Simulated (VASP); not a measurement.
# Ti in VASP: notebook, part 2 of 2

VASP 6.6.1. The steps go on from the part before.

**3. Single point, LDA**

This run uses another cell than the first one, of 16.24 Å³/atom.

The input, INCAR:

```
ALGO     = Fast           # electronic algorithm
EDIFF    = 1E-6           # SCF threshold, eV
ENCUT    = 520            # plane-wave cutoff, eV
GGA      = CA             # functional
ISIF     = 2              # what is computed and relaxed
ISMEAR   = 0              # smearing method
LASPH    = T              # aspherical terms in the spheres
LCHARG   = T              # write CHGCAR
LELF     = T              # ELF
LREAL    = F              # projectors in reciprocal space
LVHAR    = T            
LWAVE    = F              # write WAVECAR
NBANDS   = 25             # bands
NELM     = 100            # most SCF steps
PREC     = Accurate       # precision mode
SIGMA    = 0.15           # smearing width, eV
```

The input, KPOINTS:

```
k-points
0
Gamma
  12 12 14
```

The input, POSCAR:

```
Ti
1.0
    4.4880019607      0.0000000000      0.0000000000
   -2.2440009803      3.8867237102      0.0000000000
    0.0000000000      0.0000000000      2.7934339220
Ti
3
Direct
    0.0000000000      0.0000000000      0.0000000000
    0.3333333333      0.6666666667      0.5000000000
    0.6666666667      0.3333333333      0.5000000000
```

Potentials or basis: VASP PAW LDA potentials, release 64 (Ti_sv).

The run is started by

```bash
> cat potpaw_LDA.64/Ti_sv/POTCAR > POTCAR
> mpirun -np 1 vasp_std > vasp.out
```

OUTCAR:

```text
EDIFF = 1E-6
   ENCUT = 520
   GGA = CA
   ISIF = 2
   ISMEAR = 0
   LASPH = T
   LREAL = F
   NELM = 100
   PREC = Accurate

 ion  position               nearest neighbor table
   1  0.000  0.000  0.000-
   2  0.333  0.667  0.500-   3 2.59   3 2.59   3 2.59
   3  0.667  0.333  0.500-   2 2.59   2 2.59   2 2.59

  LATTYP: Found a hexagonal cell.
 ALAT       =     4.4880019607
 C/A-ratio  =     0.6224226162

  Lattice vectors:

 A1 = (   4.4880019607,   0.0000000000,   0.0000000000)
 A2 = (  -2.2440009803,   3.8867237102,   0.0000000000)
 A3 = (   0.0000000000,   0.0000000000,   2.7934339220)

Analysis of symmetry for initial positions (statically):
=====================================================================
 Subroutine PRICEL returns:
 Original cell was already a primitive cell.

 Routine SETGRP: Setting up the symmetry group for a
 hexagonal supercell.

 Subroutine GETGRP returns: Found 24 space group operations
[... 164 lines left out ...]
  ---------------------------------------------------
  free energy    TOTEN  =       -25.72313119 eV

  energy without entropy =      -25.68982700  energy(sigma->0) =      -25.70647910

 E-fermi :   8.6970     XC(G=0): -12.1084

 val. band max:        8.6932501606   @ k =   0.2500   0.1667   0.0714
 cond. band min:       8.6984122074   @ k =   0.0000   0.0000   0.0000
 fundamental gap:      0.0051620468
 Fermi energy:         8.6969531473

 k-point     1 :       0.0000    0.0000    0.0000
  band No.  band energies     occupation
      1     -47.3889      2.00000
      2     -47.1292      2.00000
      3     -46.9242      2.00000
      4     -24.1100      2.00000
      5     -24.1100      2.00000
      6     -24.0417      2.00000
[... 661 lines left out ...]
     24      10.8771      0.00000
     25      11.7619      0.00000

 [... further k-points ...]

------------------------ aborting loop because EDIFF is reached ----------------------------------------

  FORCE on cell =-STRESS in cart. coord.  units (eV):
  Direction    XX          YY          ZZ          XY          YZ          ZX
  --------------------------------------------------------------------------------------
  -------------------------------------------------------------------------------------
  Total       -0.9476355     -0.9476355     -0.9982004     -0.0000000     -0.0000000      0.0000000
  in kB      -31.1585182    -31.1585182    -32.8211044     -0.0000000     -0.0000000      0.0000000
  external PRESSURE =     -31.7127136 kB  Pullay stress =       0.0000000 kB

 VOLUME and BASIS-vectors are now :
 -----------------------------------------------------------------------------
  energy-cutoff  :      520.00
  volume of cell :       48.73
      direct lattice vectors                 reciprocal lattice vectors
     4.488001961  0.000000000  0.000000000     0.222816302  0.128643052  0.000000000
    -2.244000980  3.886723710  0.000000000     0.000000000  0.257286104  0.000000000
     0.000000000  0.000000000  2.793433922     0.000000000  0.000000000  0.357982336

 POSITION                                       TOTAL-FORCE (eV/Angst)
 -----------------------------------------------------------------------------------
      0.00000      0.00000      0.00000         0.000000      0.000000      0.000000
     -0.00000      2.59115      1.39672        -0.000000      0.000000     -0.000000
      2.24400      1.29557      1.39672         0.000000     -0.000000      0.000000
 -----------------------------------------------------------------------------------
    total drift:                                0.000000      0.000000     -0.000000

  FREE ENERGIE OF THE ION-ELECTRON SYSTEM (eV)
  ---------------------------------------------------
  free  energy   TOTEN  =       -25.7231311902 eV

  energy  without entropy=      -25.6898270019  energy(sigma->0) =      -25.70647910
```

OSZICAR:

```text
N       E                     dE             d eps       ncg     rms          rms(c)
DAV:   1     0.428757791813E+03    0.42876E+03   -0.18566E+04  7608   0.180E+03
DAV:   2     0.195568847749E+02   -0.40920E+03   -0.40211E+03  7703   0.519E+02
DAV:   3    -0.252991682726E+02   -0.44856E+02   -0.43690E+02 13884   0.147E+02
[... 35 lines left out ...]
RMM:  39    -0.257231290264E+02   -0.99588E-06   -0.16775E-05  5315   0.128E-02    0.291E-03
RMM:  40    -0.257231297774E+02   -0.75100E-06   -0.14066E-05  5200   0.123E-02    0.337E-03
RMM:  41    -0.257231303751E+02   -0.59765E-06   -0.12245E-05  5133   0.117E-02    0.364E-03
RMM:  42    -0.257231308480E+02   -0.47295E-06   -0.10803E-05  4931   0.112E-02    0.406E-03
RMM:  43    -0.257231311902E+02   -0.34215E-06   -0.93840E-06  4858   0.109E-02
   1 F= -.25723131E+02 E0= -.25706479E+02  d E =-.333042E-01
```

stdout:

```text
POSCAR found type information on POSCAR Ti
 POSCAR found :  1 types and       3 ions
 scaLAPACK will be used
 LDA part: xc-table for (Slater(with rela. corr.)+CA(PZ))
 , standard interpolation
 POSCAR, INCAR and KPOINTS ok, starting setup
 FFT: planning ... GRIDC
 FFT: planning ... GRID_SOFT
 FFT: planning ... GRID
 WAVECAR not read
 entering main loop
WARNING in EDDRMM: call to ZHEGV failed, returncode =   8  4     12
WARNING in EDDRMM: call to ZHEGV failed, returncode =   8  4     20
WARNING in EDDRMM: call to ZHEGV failed, returncode =   6  3      7
WARNING in EDDRMM: call to ZHEGV failed, returncode =   6  3      5
WARNING in EDDRMM: call to ZHEGV failed, returncode =   6  3     20
WARNING in EDDRMM: call to ZHEGV failed, returncode =   6  3     15
WARNING in EDDRMM: call to ZHEGV failed, returncode =   8  4     25
WARNING in EDDRMM: call to ZHEGV failed, returncode =   8  4      7
WARNING in EDDRMM: call to ZHEGV failed, returncode =   6  3     20
WARNING in EDDRMM: call to ZHEGV failed, returncode =   8  4     24
WARNING in EDDRMM: call to ZHEGV failed, returncode =   8  4      9
WARNING in EDDRMM: call to ZHEGV failed, returncode =   6  3     24
WARNING in EDDRMM: call to ZHEGV failed, returncode =   8  4     24
WARNING in EDDRMM: call to ZHEGV failed, returncode =   8  4     19
WARNING in EDDRMM: call to ZHEGV failed, returncode =   6  3     24
WARNING in EDDRMM: call to ZHEGV failed, returncode =   6  3     13
WARNING in EDDRMM: call to ZHEGV failed, returncode =   8  4      9
WARNING in EDDRMM: call to ZHEGV failed, returncode =   8  4     25
WARNING in EDDRMM: call to ZHEGV failed, returncode =   6  3     14
WARNING in EDDRMM: call to ZHEGV failed, returncode =   6  3      4
WARNING in EDDRMM: call to ZHEGV failed, returncode =   8  4     16
```

Run time: 11 min. Hardware: 1 thread of Intel Xeon 8259CL, shared host; peak memory 0.26 GiB.

What came out:

| Property | Result |
| --- | --- |
| Free energy | -25.7231 eV |
| Pressure | -3.2 GPa |
| Band gap on the k mesh | zero (bands 18 and 19 overlap by 0.36 eV) |

Levels at points of the mesh, in eV from the Fermi level:
```csv
k point,band 15,band 16,band 17,band 18,band 19,band 20,band 21,band 22
"(0.00, 0.00, 0.00)",-0.68,-0.68,-0.57,-0.57,0.00,0.71,1.33,1.33
"(0.50, 0.00, 0.00)",-2.74,-0.47,-0.45,-0.39,0.04,0.58,1.00,1.42
"(0.00, 0.00, 0.50)",-2.18,-1.73,-1.73,-1.66,1.11,1.11,1.30,1.30
"(0.50, 0.00, 0.50)",-1.80,-1.26,-0.69,-0.64,0.33,0.83,1.11,1.12
```

Caveat: the cell stands under tension.

**4. Single point, LDA**

This run uses another cell than the first one, of 16.65 Å³/atom.

The input, INCAR:

```
SYSTEM = Ti
ALGO     = Fast           ! electronic algorithm
EDIFF    = 1E-6           ! SCF threshold, eV
ENCUT    = 520            ! plane-wave cutoff, eV
GGA      = CA             ! functional
ISIF     = 2              ! what is computed and relaxed
ISMEAR   = 0              ! smearing method
LASPH    = .True.         ! aspherical terms in the spheres
LCHARG   = .False.        ! write CHGCAR
LREAL    = .False.        ! projectors in reciprocal space
LWAVE    = .False.        ! write WAVECAR
NBANDS   = 25             ! bands
NELM     = 100            ! most SCF steps
PREC     = Accurate       ! precision mode
SIGMA    = 0.15           ! smearing width, eV
```

The input, KPOINTS:

```
k-points
0
Gamma
  12 12 14
  0 0 0
```

The input, POSCAR:

```
Ti
1.0
    4.5253908494      0.0000000000      0.0000000000
   -2.2626954247      3.9191034376      0.0000000000
    0.0000000000      0.0000000000      2.8167056119
Ti
3
Direct
    0.0000000000      0.0000000000      0.0000000000
    0.3333333333      0.6666666667      0.5000000000
    0.6666666667      0.3333333333      0.5000000000
```

The run is started by

```bash
> cat potpaw_LDA.64/Ti_sv/POTCAR > POTCAR
> mpirun -np 1 vasp_std > vasp.out
```

Wall time 9.4 min (1 thread of Intel Xeon 8259CL, shared host); peak memory 0.26 GiB.

It converged, with:

```
Free energy            : -25.6890 eV
Pressure               : -6.0 GPa
Band gap on the k mesh : zero (bands 18 and 19 overlap by 0.34 eV)
```

Stress tensor (GPa, compression positive):
```
-5.87  0.00  0.00
 0.00 -5.87  0.00
 0.00  0.00 -6.17
```

Levels at points of the mesh, in eV from the Fermi level:
| k point | band 16 | band 17 | band 18 | band 19 | band 20 | band 21 |
| --- | --- | --- | --- | --- | --- | --- |
| (0.00, 0.00, 0.00) | -0.68 | -0.56 | -0.56 | 0.00 | 0.70 | 1.30 |
| (0.50, 0.00, 0.00) | -0.44 | -0.42 | -0.37 | 0.05 | 0.56 | 0.98 |
| (0.00, 0.00, 0.50) | -1.67 | -1.67 | -1.67 | 1.09 | 1.09 | 1.26 |
| (0.50, 0.00, 0.50) | -1.21 | -0.66 | -0.63 | 0.33 | 0.81 | 1.04 |

Caveat: the cell stands under tension.

**5. Single point, LDA**

This run uses another cell than the first one, of 15.84 Å³/atom.

Changes to INCAR since step 4:

```diff
@@ -1,3 +1,3 @@
 SYSTEM = Ti
-ALGO     = Fast           ! electronic algorithm
+ALGO     = Normal         ! electronic algorithm
 EDIFF    = 1E-6           ! SCF threshold, eV
@@ -12,3 +12,3 @@
 NBANDS   = 25             ! bands
-NELM     = 100            ! most SCF steps
+NELM     = 60             ! most SCF steps
 PREC     = Accurate       ! precision mode
```

KPOINTS is that of step 4.

The input, POSCAR:

```
Ti
1.0
    4.4510581778      0.0000000000      0.0000000000
   -2.2255290889      3.8547294557      0.0000000000
    0.0000000000      0.0000000000      2.7704392760
Ti
3
Direct
    0.0000000000      0.0000000000      0.0000000000
    0.3333333333      0.6666666667      0.5000000000
    0.6666666667      0.3333333333      0.5000000000
```

The run is started by

```bash
> cat potpaw_LDA.64/Ti_sv/POTCAR > POTCAR
> mpirun -np 1 vasp_std > vasp.out
```

Wall time 3.3 min (1 thread of Intel Xeon 8259CL, shared host); peak memory 0.25 GiB.

Results (log left out):

| Item | Value |
| --- | --- |
| Free energy | -25.7349 eV |
| Pressure | -0.1 GPa |
| Band gap on the k mesh | zero (bands 18 and 19 overlap by 0.39 eV) |

Levels at points of the mesh, in eV from the Fermi level:
```
           k point  band 16  band 17  band 18  band 19  band 20  band 21
(0.00, 0.00, 0.00)    -0.69    -0.57    -0.57     0.01     0.73     1.36
(0.50, 0.00, 0.00)    -0.50    -0.48    -0.41     0.03     0.59     1.02
(0.00, 0.00, 0.50)    -1.79    -1.79    -1.65     1.13     1.13     1.35
(0.50, 0.00, 0.50)    -1.32    -0.71    -0.64     0.32     0.85     1.15
```

**6. Single point, LDA (atoms displaced along a vibrational mode, the cell strained)**

The input, INCAR:

```
  PREC = Accurate
  ENCUT = 520
  EDIFF = 1E-6
  ISMEAR = 0
  SIGMA = 0.15
  LREAL = F
  LASPH = T
  NELM = 60
  ALGO = Fast
  ISIF = 2
  LWAVE = F
  LCHARG = F
  NBANDS = 25
```

The input, KPOINTS:

```
regular mesh
0
Gamma
  12 12 14
```

The input, POSCAR:

```
Ti
1.0
    4.3767255062      0.0000000000      0.0000000000
   -2.1883627531      3.7903554738      0.0000000000
    0.0000000000      0.0000000000      2.7241729401
Ti
3
Direct
   -0.0085219989     -0.0170439977      0.0000000000
    0.3375943328      0.6751886655      0.5000000000
    0.6709276661      0.3418553322      0.5000000000
```

Potentials or basis: VASP PAW LDA potentials, release 64 (Ti_sv).

The run is started by

```bash
> cat potpaw_LDA.64/Ti_sv/POTCAR > POTCAR
> mpirun -np 1 vasp_std > vasp.out
```

OUTCAR:

```text
PREC = Accurate
   ENCUT = 520
   EDIFF = 1E-6
   ISMEAR = 0
   LREAL = F
   LASPH = T
   NELM = 60
   ISIF = 2

 ion  position               nearest neighbor table
   1  0.991  0.983  0.000-   3 2.79   3 2.79   2 2.83   2 2.83   2 2.83   2 2.83   3 2.91   3 2.91
                             3 2.91   3 2.91
   2  0.338  0.675  0.500-   3 2.53   3 2.53   3 2.53   1 2.83   1 2.83   1 2.83   1 2.83
   3  0.671  0.342  0.500-   2 2.53   2 2.53   2 2.53   1 2.79   1 2.79   1 2.91   1 2.91   1 2.91
                             1 2.91

  LATTYP: Found a hexagonal cell.
 ALAT       =     4.3767255062
[... 870 lines left out ...]
  Direction    XX          YY          ZZ          XY          YZ          ZX
  --------------------------------------------------------------------------------------
  -------------------------------------------------------------------------------------
  Total        1.9075173      1.9957869      1.9180423      0.0000000      0.0000000      0.0000000
  in kB       67.6262253     70.7556025     67.9993625      0.0000000      0.0000000      0.0000000
  external PRESSURE =      68.7937301 kB  Pullay stress =       0.0000000 kB

 VOLUME and BASIS-vectors are now :
 -----------------------------------------------------------------------------
  energy-cutoff  :      520.00
  volume of cell :       45.19
      direct lattice vectors                 reciprocal lattice vectors
     4.376725506  0.000000000  0.000000000     0.228481315  0.131913749  0.000000000
    -2.188362753  3.790355474  0.000000000     0.000000000  0.263827498  0.000000000
     0.000000000  0.000000000  2.724172940     0.000000000  0.000000000  0.367083890

 POSITION                                       TOTAL-FORCE (eV/Angst)
 -----------------------------------------------------------------------------------
      2.18836      3.72575      0.00000         0.000000      0.466903      0.000000
      0.00000      2.55921      1.36209         0.000000     -0.187199      0.000000
      2.18836      1.29575      1.36209         0.000000     -0.279704      0.000000
 -----------------------------------------------------------------------------------
    total drift:                               -0.000000      0.000447      0.000000

  FREE ENERGIE OF THE ION-ELECTRON SYSTEM (eV)
  ---------------------------------------------------
  free  energy   TOTEN  =       -25.6643762699 eV

  energy  without entropy=      -25.6326817996  energy(sigma->0) =      -25.64852903
```

OSZICAR:

```text
N       E                     dE             d eps       ncg     rms          rms(c)
DAV:   1     0.429713017763E+03    0.42971E+03   -0.18353E+04 17200   0.183E+03
DAV:   2     0.209514467701E+02   -0.40876E+03   -0.40160E+03 17355   0.524E+02
DAV:   3    -0.249460561528E+02   -0.45898E+02   -0.44680E+02 31498   0.149E+02
[... 35 lines left out ...]
RMM:  39    -0.256643747814E+02   -0.90629E-06   -0.18359E-05 15347   0.155E-02    0.284E-02
RMM:  40    -0.256643754322E+02   -0.65077E-06   -0.15506E-05 14471   0.147E-02    0.288E-02
RMM:  41    -0.256643758924E+02   -0.46017E-06   -0.13536E-05 14235   0.141E-02    0.291E-02
RMM:  42    -0.256643761964E+02   -0.30400E-06   -0.11646E-05 13637   0.135E-02    0.296E-02
RMM:  43    -0.256643763238E+02   -0.12739E-06   -0.10290E-05 13305   0.130E-02    0.298E-02
RMM:  44    -0.256643762699E+02    0.53858E-07   -0.89659E-06 14212   0.131E-02
   1 F= -.25664376E+02 E0= -.25648529E+02  d E =-.316945E-01
```

stdout:

```text
POSCAR found type information on POSCAR Ti
 POSCAR found :  1 types and       3 ions
 scaLAPACK will be used
 LDA part: xc-table for (Slater(with rela. corr.)+CA(PZ))
 , standard interpolation
 POSCAR, INCAR and KPOINTS ok, starting setup
 FFT: planning ... GRIDC
 FFT: planning ... GRID_SOFT
 FFT: planning ... GRID
 WAVECAR not read
 entering main loop
WARNING in EDDRMM: call to ZHEGV failed, returncode =   8  4     11
WARNING in EDDRMM: call to ZHEGV failed, returncode =   8  4     23
WARNING in EDDRMM: call to ZHEGV failed, returncode =   6  3     12
WARNING in EDDRMM: call to ZHEGV failed, returncode =   8  4     22
WARNING in EDDRMM: call to ZHEGV failed, returncode =   8  4     11
WARNING in EDDRMM: call to ZHEGV failed, returncode =   8  4     19
WARNING in EDDRMM: call to ZHEGV failed, returncode =   6  3     23
WARNING in EDDRMM: call to ZHEGV failed, returncode =   8  4     24
WARNING in EDDRMM: call to ZHEGV failed, returncode =   6  3      4
WARNING in EDDRMM: call to ZHEGV failed, returncode =   8  4     11
[... 9 lines left out ...]
WARNING in EDDRMM: call to ZHEGV failed, returncode =   6  3     23
WARNING in EDDRMM: call to ZHEGV failed, returncode =   8  4     12
WARNING in EDDRMM: call to ZHEGV failed, returncode =   8  4     20
WARNING in EDDRMM: call to ZHEGV failed, returncode =   6  3     24
WARNING in EDDRMM: call to ZHEGV failed, returncode =   6  3     25
WARNING in EDDRMM: call to ZHEGV failed, returncode =   8  4     15
WARNING in EDDRMM: call to ZHEGV failed, returncode =   8  4     23
WARNING in EDDRMM: call to ZHEGV failed, returncode =   8  4      5
WARNING in EDDRMM: call to ZHEGV failed, returncode =   6  3     10
WARNING in EDDRMM: call to ZHEGV failed, returncode =   8  4      4
```

Run time: 12 min. Hardware: 1 thread of Intel Xeon 6975P-C (Granite Rapids), shared host; peak memory 0.37 GiB.

Results:

| Quantity | Value |
| --- | --- |
| Free energy | -25.6644 eV |
| Pressure | 6.9 GPa |
| Largest force | 0.467 eV/Å |
| Band gap on the k mesh | zero (bands 18 and 19 overlap by 0.45 eV) |

Forces in eV/Å, atoms in the order of the input:
```
Ti   0.000  0.467  0.000
Ti   0.000 -0.187  0.000
Ti   0.000 -0.280  0.000
```

Caveat: the cell differs from its parent crystal (atoms displaced along a vibrational mode, the cell strained); the cell stands under pressure.

**7. The runs side by side**

| cell | gap on the mesh (eV) | pressure (GPa) |
| --- | --- | --- |
| a = 4.377, b = 4.377, c = 2.724 Å, angles 90.0, 90.0, 120.0°, 3 atoms, atomic positions A | none | 6.4 |
| a = 4.488, b = 4.488, c = 2.793 Å, angles 90.0, 90.0, 120.0°, 3 atoms, atomic positions A | none | -3.2 |
| a = 4.525, b = 4.525, c = 2.817 Å, angles 90.0, 90.0, 120.0°, 3 atoms, atomic positions A | none | -6.0 |
| a = 4.451, b = 4.451, c = 2.770 Å, angles 90.0, 90.0, 120.0°, 3 atoms, atomic positions A | none | -0.1 |
| a = 4.377, b = 4.377, c = 2.724 Å, angles 90.0, 90.0, 120.0°, 3 atoms, atomic positions B | none | 6.9 |

Alike in all rows: task single point; level LDA; potentials or basis VASP PAW LDA potentials, release 64 (Ti_sv); no spin polarisation; k mesh 12 × 12 × 14; cutoff (eV) 520; smearing gaussian 0.15 eV.

Caveats: the cell stands under pressure (at least some runs); the cell stands under tension (at least some runs).

Absolute energies hang on the potentials; compare differences alone.
